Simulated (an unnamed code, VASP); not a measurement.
**HfO2: VASP beside the unnamed code**

```
CELL_PARAMETERS angstrom
0.00000 2.55750 2.55750
2.55750 0.00000 2.55750
2.55750 2.55750 0.00000
ATOMIC_POSITIONS crystal
Hf 0.00000 0.00000 0.00000
O 0.25000 0.25000 0.25000
O 0.75000 0.75000 0.75000
```

Alike in both runs: task relaxation of cell and atoms; functional PBE; dispersion D3(BJ); k mesh 7 × 7 × 7; no spin polarisation.

|  | VASP | unnamed code |
| --- | --- | --- |
| version | VASP 6.6.1 | unnamed code |
| potentials or method | VASP PAW PBE potentials, release 64 (Hf_pv, O), cutoff 600 eV | plane waves, PAW |
| occupations | gaussian, width 0.01 eV | fixed |
| valence electrons in the cell | 22 | 38 |

The unnamed code gave:

```
relaxed volume (Å³/atom)                                                      : 10.88
relaxed length of the cell vector where the two differ most in proportion (Å) : 3.587
```

Problem. Estimate VASP's values.

Solution. Relaxed volume (Å³/atom): 10.70; relaxed length of the cell vector where the two differ most in proportion (Å): 3.568.

VASP's potentials hold 22 valence electrons a cell and the unnamed code's 38, so a difference there can come from the potentials and not from the codes.

Neither program's run includes spin-orbit coupling.
